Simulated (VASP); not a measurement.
The system is TaC.

```
CELL_PARAMETERS angstrom
0.00000 2.22300 2.22300
2.22300 0.00000 2.22300
2.22300 2.22300 0.00000
ATOMIC_POSITIONS crystal
Ta 0.00000 0.00000 0.00000
C 0.50000 0.50000 0.50000
```

| Property | Result |
| --- | --- |
| Program | VASP 6.6.1 |
| Task | relaxation of cell and atoms |
| Functional | BLYP |
| Dispersion | D4 |
| Potentials or basis | VASP PAW PBE potentials, release 64 (Ta_pv, C) |
| Cutoff | 600 eV |
| k mesh | 10 × 10 × 10 |
| Occupations | fermi-dirac, width 0.05 eV |
| Spin | no spin polarisation |

At the start: pressure 10.5 GPa; volume 10.99 Å³/atom.

Problem. How do energy, volume and symmetry change on relaxing?

Solution. Over 4 steps the energy falls by 11.1 meV/atom and the volume is 11.33 Å³/atom (+3.2 %); space group Fm-3m (No. 225, to 0.1 Å) before and after.

Step by step:
| step | energy change (eV) | largest force (eV/Å) | pressure (GPa) | volume (Å³) |
| --- | --- | --- | --- | --- |
| 1 | 0.0000 | 0.0000 | 10.48 | 21.97 |
| 2 | 0.0844 | 0.0000 | -19.19 | 24.34 |
| 3 | -0.0221 | 0.0000 | -0.25 | 22.68 |
| 4 | -0.0221 | 0.0000 | -0.01 | 22.67 |

Final structure:
```
CELL_PARAMETERS angstrom
0.00000 2.24622 2.24622
2.24622 0.00000 2.24622
2.24622 2.24622 0.00000
ATOMIC_POSITIONS crystal
Ta 0.00000 0.00000 0.00000
C 0.50000 0.50000 0.50000
```

Caveat: the PAW data sets were made with another functional, which shifts forces and pressure a little; an odd number of electrons without spin polarisation forces a metal; a magnetic or distorted state may lie lower.

The BLYP+D4 cell relaxation behind this (2 atoms in its input) took 2.1 min of wall time on one MPI rank of Intel Xeon 8259CL. Launch command: `mpirun -np 1 vasp_std > vasp.out`. The host was shared, so the time is rough.
